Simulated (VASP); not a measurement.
Here is a VASP 6.6.1 calculation.

Contents of INCAR:

```
SYSTEM = CrPb
ALGO = Fast
EDIFF = 1E-6
ENCUT = 520
GGA = PS
ISIF = 2
ISMEAR = 0
ISPIN = 2
LASPH = .True.
LCHARG = .True.
LELF = .True.
LMAXMIX = 4
LORBIT = 11
LREAL = .False.
LVHAR = .True.
LWAVE = .False.
MAGMOM = 3 -3 0 0
NBANDS = 38
NELM = 150
PREC = Accurate
SIGMA = 0.1
```

The input KPOINTS:

```
k-points
0
Gamma
  12 12 6
  0 0 0
```

File POSCAR:

```
CrPb
1.0
    3.4858517531      0.0000000000      3.4858517531
    0.0000000000      3.4858517531      3.4858517531
    0.0000000000      0.0000000000      6.9717035062
Cr Pb
2 2
Direct
    0.0000000000      0.0000000000      0.0000000000
    0.0000000000      0.0000000000      0.5000000000
    0.5000000000      0.5000000000      0.7500000000
    0.5000000000      0.5000000000      0.2500000000
```

Potentials or basis: VASP PAW PBE potentials, release 64 (Cr_pv, Pb_d).

The run is started by

```bash
$ cat potpaw_PBE.64/Cr_pv/POTCAR potpaw_PBE.64/Pb_d/POTCAR > POTCAR
$ mpirun -np 1 vasp_std > vasp.out
```

(1) What does it give for the net moment?

(2) Estimate the site moments.

(3) What does it give for the pressure?

(4) Estimate the band gap on the k mesh.

Results:

(1) 0.00 μB per cell.

(2) Cr +3.67, -3.67; Pb +0.00 μB.

(3) -1.6 GPa.

(4) zero (filled and empty bands overlap).

Caveat: the antiferromagnetic order is the one typed at the start, and another may lie lower; the PAW data sets were made with another functional, which shifts forces and pressure a little; spin-orbit coupling is left out, which moves the levels of the heavy elements.

The PBEsol single point behind this (4 atoms in its input) took 16 min of wall time on one MPI rank of AMD EPYC 7R13 (Zen 3). The host was shared with other jobs, which can slow a run.
